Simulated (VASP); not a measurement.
# TePt (P6_3/mmc) in VASP: single point with LDA

Aim: the single point of TePt with LDA.

All numbers are computed with VASP 6.6.1; they aren't measurements. Logs are shortened: lines on timing, memory, paths and dates and some standing lists are left out, and cuts for length are marked.

## 1. The cell of the first run

It takes space group P6_3/mmc (No. 194, hexagonal). Conventional cell: a = 4.202 Å, b = 4.202 Å, c = 5.492 Å, α = 90.00°, β = 90.00°, γ = 120.00°. Te (site symmetry -6m2) has 6 Pt at 2.79 Å and 6 Te at 3.66 Å within 3.7 Å. Pt (site symmetry -3m) has 2 Pt at 2.75 Å and 6 Te at 2.79 Å within 3.6 Å.

## 2. Single point, LDA

File INCAR:

```
ALGO     = Normal         # electronic algorithm
EDIFF    = 1E-6           # SCF threshold, eV
ENCUT    = 500            # plane-wave cutoff, eV
GGA_COMPAT= F            
ISIF     = 2              # what is computed and relaxed
ISMEAR   = 0              # smearing method
LASPH    = T              # aspherical terms in the spheres
LCHARG   = F              # write CHGCAR
LREAL    = F              # projectors in reciprocal space
LWAVE    = F              # write WAVECAR
NBANDS   = 24             # bands
NELM     = 120            # most SCF steps
PREC     = Accurate       # precision mode
SIGMA    = 0.1            # smearing width, eV
```

File KPOINTS:

```
k-points
0
Gamma
  6 6 4
```

File POSCAR:

```
TePt
1.0
    4.2020777524      0.0000000000      0.0000000000
   -2.1010388762      3.6391060823      0.0000000000
    0.0000000000      0.0000000000      5.4920732416
Te Pt
2 2
Direct
    0.3333333333      0.6666666667      0.2500000000
    0.6666666667      0.3333333333      0.7500000000
    0.0000000000      0.0000000000      0.0000000000
    0.0000000000      0.0000000000      0.5000000000
```

Potentials or basis: VASP PAW LDA potentials, release 64 (Te, Pt).

The run is started by

```
cat potpaw_LDA.64/Te/POTCAR potpaw_LDA.64/Pt/POTCAR > POTCAR
mpirun -np 1 vasp_std > vasp.out
```

OUTCAR:

```text
EDIFF = 1E-6
   ENCUT = 500
   ISIF = 2
   ISMEAR = 0
   LASPH = T
   LREAL = F
   NELM = 120
   PREC = Accurate

 ion  position               nearest neighbor table
   1  0.333  0.667  0.250-   3 2.79   4 2.79   3 2.79   4 2.79   3 2.79   4 2.79   2 3.66   2 3.66
                             2 3.66   2 3.66   2 3.66   2 3.66
   2  0.667  0.333  0.750-   3 2.79   4 2.79   3 2.79   4 2.79   3 2.79   4 2.79   1 3.66   1 3.66
                             1 3.66   1 3.66   1 3.66   1 3.66
   3  0.000  0.000  0.000-   4 2.75   4 2.75   1 2.79   2 2.79   2 2.79   1 2.79   2 2.79   1 2.79

   4  0.000  0.000  0.500-   3 2.75   3 2.75   1 2.79   2 2.79   2 2.79   1 2.79   2 2.79   1 2.79

  LATTYP: Found a hexagonal cell.
 ALAT       =     4.2020777524
 C/A-ratio  =     1.3069899143

  Lattice vectors:

 A1 = (   4.2020777524,   0.0000000000,   0.0000000000)
 A2 = (  -2.1010388762,   3.6391060823,   0.0000000000)
 A3 = (   0.0000000000,   0.0000000000,   5.4920732416)

Analysis of symmetry for initial positions (statically):
=====================================================================
 Subroutine PRICEL returns:
 Original cell was already a primitive cell.

 Routine SETGRP: Setting up the symmetry group for a
 hexagonal supercell.

 Subroutine GETGRP returns: Found 24 space group operations
 (whereof 12 operations were pure point group operations)
 out of a pool of 24 trial point group operations.

The static configuration has the point symmetry D_3d.
 The point group associated with its full space group is D_6h.

Analysis of symmetry for dynamics (positions and initial velocities):
=====================================================================
 Subroutine PRICEL returns:
 Original cell was already a primitive cell.

 Routine SETGRP: Setting up the symmetry group for a
 hexagonal supercell.

 Subroutine GETGRP returns: Found 24 space group operations
 (whereof 12 operations were pure point group operations)
 out of a pool of 24 trial point group operations.

The dynamic configuration has the point symmetry D_3d.
 The point group associated with its full space group is D_6h.

 Subroutine INISYM returns: Found 24 space group operations
 (whereof 12 operations are pure point group operations),
 and found     1 'primitive' translations

----------------------------------------------------------------------------------------

                                     Primitive cell

  volume of cell :      83.9837

  direct lattice vectors                    reciprocal lattice vectors
     4.202077752  0.000000000  0.000000000     0.237977510  0.137396379  0.000000000
    -2.101038876  3.639106082  0.000000000     0.000000000  0.274792759  0.000000000
     0.000000000  0.000000000  5.492073242     0.000000000  0.000000000  0.182080602

  length of vectors
     4.202077752  4.202077752  5.492073242     0.274792759  0.274792759  0.182080602

  position of ions in fractional coordinates (direct lattice)
     0.333333333  0.666666667  0.250000000
     0.666666667  0.333333333  0.750000000
     0.000000000  0.000000000  0.000000000
     0.000000000  0.000000000  0.500000000

  ion indices of the primitive-cell ions
   primitive index   ion index
                 1           1
                 2           2
                 3           3
                 4           4

----------------------------------------------------------------------------------------

 KPOINTS: k-points

Automatic generation of k-mesh.
 Grid dimensions read from file:
 generate k-points for:    6    6    4

 Generating k-lattice:

  Cartesian coordinates                     Fractional coordinates (reciprocal lattice)
     0.039662918  0.022899397  0.000000000     0.166666667 -0.000000000  0.000000000
     0.000000000  0.045798793  0.000000000     0.000000000  0.166666667  0.000000000
     0.000000000  0.000000000  0.045520150     0.000000000  0.000000000  0.250000000

  Length of vectors
     0.045798793  0.045798793  0.045520150

  Shift w.r.t. Gamma in fractional coordinates (k-lattice)
     0.000000000  0.000000000  0.000000000

 Subroutine IBZKPT returns following result:
 ===========================================

 Found     21 irreducible k-points:

 Following reciprocal coordinates:
            Coordinates               Weight
  0.000000  0.000000  0.000000      1.000000
  0.166667  0.000000  0.000000      6.000000
  0.333333 -0.000000  0.000000      6.000000
  0.500000  0.000000  0.000000      3.000000
  0.166667  0.166667  0.000000      6.000000
  0.333333  0.166667  0.000000     12.000000
[... 13 lines left out ...]
  0.333333  0.166667  0.500000     12.000000
  0.333333  0.333333  0.500000      2.000000
   k-points           NKPTS =     21   k-points in BZ     NKDIM =     21   number of bands    NBANDS=     24
   number of dos      NEDOS =    301   number of ions     NIONS =      4
   total plane-waves  NPLWV =  40960
   dimension x,y,z NGX =    32 NGY =   32 NGZ =   40
   dimension x,y,z NGXF=    64 NGYF=   64 NGZF=   80
   ions per type =               2   2
   NGX,Y,Z   is equivalent  to a cutoff of  12.66, 12.66, 12.11 a.u.
   NGXF,Y,Z  is equivalent  to a cutoff of  25.32, 25.32, 24.22 a.u.
 SYSTEM =  unknown system
   PREC   = accura    normal or accurate (medium, high low for compatibility)
   ISTART =      0    job   : 0-new  1-cont  2-samecut
   ICHARG =      2    charge: 1-file 2-atom 10-const
   ISPIN  =      1    spin polarized calculation?
   LNONCOLLINEAR =      F non collinear calculations
   LSORBIT =      F    spin-orbit coupling
   LASPH  =      T    aspherical Exc in radial PAW
   ENCUT  =  500.0 eV  36.75 Ry    6.06 a.u.   7.66  7.66 10.01*2*pi/ulx,y,z
   NELM   =    120;   NELMIN=  2; NELMDL= -5     # of ELM steps
   EDIFF  = 0.1E-05   stopping-criterion for ELM
   LREAL  =      F    real-space projection
   EDIFFG = 0.1E-04   stopping-criterion for IOM
   NSW    =      0    number of steps for IOM
   IBRION =     -1    ionic relax: 0-MD 1-quasi-New 2-CG
   NFREE  =      0    steps in history (QN), initial steepest desc. (CG)
   ISIF   =      2    stress and relaxation
   ISYM   =      2    0-nonsym 1-usesym 2-fastsym
   POTIM  = 0.5000    time-step for ionic-motion
   TEBEG  =    0.0;   TEEND  =   0.0 temperature during run
   PSTRESS=    0.0 pullay stress
   NELECT =      32.0000    total number of electrons
   NUPDOWN=      -1.0000    fix difference up-down
   EMIN   =  10.00;   EMAX   =-10.00  energy-range for DOS
   EFERMI =   0.00;   METHOD = LEGACY
   ISMEAR =     0;   SIGMA  =   0.10  broadening in eV -4-tet -1-fermi 0-gaus
   EFERMI_NEDOS =   21; number of points for ismear=-14 and -15
   IALGO  =     38    algorithm
   IMIX   =      4    mixing-type and parameters
     AMIX     =   0.40;   BMIX     =  1.00
     AMIX_MAG =   1.60;   BMIX_MAG =  1.00
  volume/ion in A,a.u.               =      21.00       141.69
  Fermi-wavevector in a.u.,A,eV,Ry     =   1.186843  2.242807 19.165103  1.408595
  Thomas-Fermi vector in A             =   2.323007
   LORBIT       =      0    0 simple, 1 ext, 2 COOP (PROOUT), +10 PAW based schemes
   GGA     = CA    functional components
   LHFCALC =     F    Hartree Fock is set to
   AEXX    =    0.0000 exact exchange contribution
   IVDW    =     0    specifies the selected vdW correction
   LEPSILON=     F    determine dielectric tensor
   LRPA    =     F    only Hartree local field effects (RPA)
 non-spin polarized calculation
 Gauss-broadening in eV      SIGMA  =   0.10
  energy-cutoff  :      500.00
  volume of cell :       83.98
 maximum number of plane-waves:      2151
 NGX is ok and might be reduce to    32

 number of electron      32.0000000 magnetization

 Free energy of the ion-electron system (eV)
  ---------------------------------------------------
  ext. energy  EPLUGINS =         0.00000000
  ---------------------------------------------------
  free energy    TOTEN  =       -23.51920163 eV

  energy without entropy =      -23.50709759  energy(sigma->0) =      -23.51314961

 E-fermi :   9.7261     XC(G=0): -11.5258

 val. band max:        9.6296149315   @ k =   0.1667   0.0000   0.5000
 cond. band min:       9.7395138192   @ k =   0.3333  -0.0000   0.5000
 fundamental gap:      0.1098988877
 Fermi energy:         9.7260802191

 k-point     1 :       0.0000    0.0000    0.0000
  band No.  band energies     occupation
      1      -4.4066      2.00000
      2      -1.5468      2.00000
      3       2.4692      2.00000
      4       3.5093      2.00000
      5       3.5093      2.00000
      6       4.0537      2.00000
[... 16 lines left out ...]
     23      17.2876      0.00000
     24      17.2876      0.00000

 k-point     2 :       0.1667    0.0000    0.0000
  band No.  band energies     occupation
      1      -4.1302      2.00000
      2      -1.7162      2.00000
      3       2.8421      2.00000
      4       3.6014      2.00000
      5       3.8407      2.00000
      6       3.9042      2.00000
[... 16 lines left out ...]
     23      15.5846      0.00000
     24      16.1621      0.00000

 k-point     3 :       0.3333   -0.0000    0.0000
  band No.  band energies     occupation
      1      -3.3988      2.00000
      2      -2.0787      2.00000
      3       2.6966      2.00000
      4       3.7299      2.00000
      5       3.8288      2.00000
      6       4.4424      2.00000
[... 16 lines left out ...]
     23      16.2135      0.00000
     24      17.6914      0.00000
[... 433 lines left out ...]
 k-point    20 :       0.3333    0.1667    0.5000
  band No.  band energies     occupation
      1      -2.5198      2.00000
      2      -2.5198      2.00000
      3       2.8907      2.00000
      4       2.8907      2.00000
      5       4.2390      2.00000
      6       4.2390      2.00000
[... 16 lines left out ...]
     23      17.4463      0.00000
     24      17.4463      0.00000

 k-point    21 :       0.3333    0.3333    0.5000
  band No.  band energies     occupation
      1      -2.4075      2.00000
      2      -2.4075      2.00000
      3       3.4370      2.00000
      4       3.4370      2.00000
      5       3.4937      2.00000
      6       3.4937      2.00000
[... 16 lines left out ...]
     23      17.7679      0.00000
     24      17.7679      0.00000

------------------------ aborting loop because EDIFF is reached ----------------------------------------

  FORCE on cell =-STRESS in cart. coord.  units (eV):
  Direction    XX          YY          ZZ          XY          YZ          ZX
  --------------------------------------------------------------------------------------
  -------------------------------------------------------------------------------------
  Total        0.0862600      0.0862600      0.1765386      0.0000000      0.0000000      0.0000000
  in kB        1.6456026      1.6456026      3.3678690      0.0000000      0.0000000      0.0000000
  external PRESSURE =       2.2196914 kB  Pullay stress =       0.0000000 kB

 VOLUME and BASIS-vectors are now :
 -----------------------------------------------------------------------------
  energy-cutoff  :      500.00
  volume of cell :       83.98
      direct lattice vectors                 reciprocal lattice vectors
     4.202077752  0.000000000  0.000000000     0.237977510  0.137396379  0.000000000
    -2.101038876  3.639106082  0.000000000     0.000000000  0.274792759  0.000000000
     0.000000000  0.000000000  5.492073242     0.000000000  0.000000000  0.182080602

 POSITION                                       TOTAL-FORCE (eV/Angst)
 -----------------------------------------------------------------------------------
     -0.00000      2.42607      1.37302         0.000000     -0.000000      0.000000
      2.10104      1.21304      4.11905        -0.000000      0.000000      0.000000
      0.00000      0.00000      0.00000        -0.000000      0.000000      0.000000
      0.00000      0.00000      2.74604        -0.000000      0.000000      0.000000
 -----------------------------------------------------------------------------------
    total drift:                               -0.000000      0.000000      0.000000

  FREE ENERGIE OF THE ION-ELECTRON SYSTEM (eV)
  ---------------------------------------------------
  free  energy   TOTEN  =       -23.5192016313 eV

  energy  without entropy=      -23.5070975921  energy(sigma->0) =      -23.51314961
```

Wall time 32 s (1 thread of Intel Xeon 8481C, shared host); peak memory 0.18 GiB.

Results:

- Free energy: -23.5192 eV
- Pressure: 0.2 GPa
- Band gap on the k mesh: zero (bands 16 and 17 overlap by 1.43 eV)

Stress tensor (GPa, compression positive):
```
0.16 0.00 0.00
0.00 0.16 0.00
0.00 0.00 0.34
```

Levels at points of the mesh, in eV from the Fermi level:
```tsv
k point	band 13	band 14	band 15	band 16	band 17	band 18	band 19	band 20
(0.00, 0.00, 0.00)	-1.58	-1.58	0.36	0.77	1.72	1.80	2.34	2.34
(0.50, 0.00, 0.00)	-2.55	-2.02	-1.84	-1.54	1.54	2.69	3.57	3.75
(0.00, 0.00, 0.50)	-2.52	-2.52	1.10	1.10	1.10	1.10	4.17	4.17
(0.50, 0.00, 0.50)	-2.94	-2.94	-0.37	-0.37	0.55	0.55	2.74	2.74
```

Caveat: spin-orbit coupling is left out, which moves the levels of the heavy elements.

The gap in the log of VASP goes by the Fermi energy; the results here count the filled bands.